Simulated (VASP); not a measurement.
Set up this calculation in VASP 6.6.1, as the native input.

```
Task                   : relaxation of cell and atoms
Functional             : PBE
Potentials or basis    : VASP PAW PBE potentials, release 64 (In_d)
Cutoff                 : 600 eV
k mesh                 : 17 × 17 × 9
Occupations            : fermi-dirac, width 0.05 eV
Spin                   : no spin polarisation
Target pressure        : 280 GPa
Dipole correction      : no
Further INCAR settings : ALGO = Normal; EDIFF = 1e-06; IBRION = 2; EDIFFG = -0.005; NSW = 60; ISIF = 3
```

The structure of In lies in POSCAR:

```
In
1.0
    2.5544213314      0.0000000000      0.0000000000
   -1.2772106657      2.2121937650      0.0000000000
    0.0000000000      0.0000000000      4.1381625569
In
2
Direct
    0.3333333333      0.6666666667      0.2500000000
    0.6666666667      0.3333333333      0.7500000000
```

This isn't the form of In at room conditions, which is tetragonal.

These files were run (other wordings do the same):

INCAR

```
SYSTEM = In
  ALGO = Normal
  EDIFF = 1E-6
  EDIFFG = -0.005
  ENCUT = 600
  GGA = PE
  IBRION = 2
  ISIF = 3
  ISMEAR = -1
  LASPH = .TRUE.
  LCHARG = .FALSE.
  LREAL = .FALSE.
  LWAVE = .FALSE.
  NELM = 80
  NSW = 60
  PREC = Accurate
  PSTRESS = 2800.0
  SIGMA = 0.05
```

KPOINTS

```
k-points
0
G
  17 17 9
  0 0 0
```

Potentials or basis: VASP PAW PBE potentials, release 64 (In_d).

Run with:

```sh
$ cat potpaw_PBE.64/In_d/POTCAR > POTCAR
$ mpirun -np 1 vasp_std > vasp.out
```

It gave:

```yaml
Relaxed_volume: 11.62 Å³/atom
Relaxed_cell: a = 2.529 Å, b = 2.529 Å, c = 4.196 Å, α = 90.00°, β = 90.00°, γ = 120.00°
Space_group_after_relaxing_to_0.1_Å: P6_3/mmc (No. 194)
Energy_change_on_relaxing_the_run_minimises_the_enthalpy: +113.4 meV/atom
Ionic_steps: 10
Pressure_after_relaxing: 280.0 GPa
Band_gap_on_the_k_mesh: zero (bands 13 and 14 overlap by 8.08 eV)
```

Caveat: the cell is relaxed towards a set pressure, so the run minimises the enthalpy, not the energy; spin-orbit coupling is left out, which moves the levels of the heavy elements.

Wall time 4.5 min on 1 thread of Intel(R) Xeon(R) Platinum 8488C (Sapphire Rapids) (shared host), peak memory 0.2 GiB.
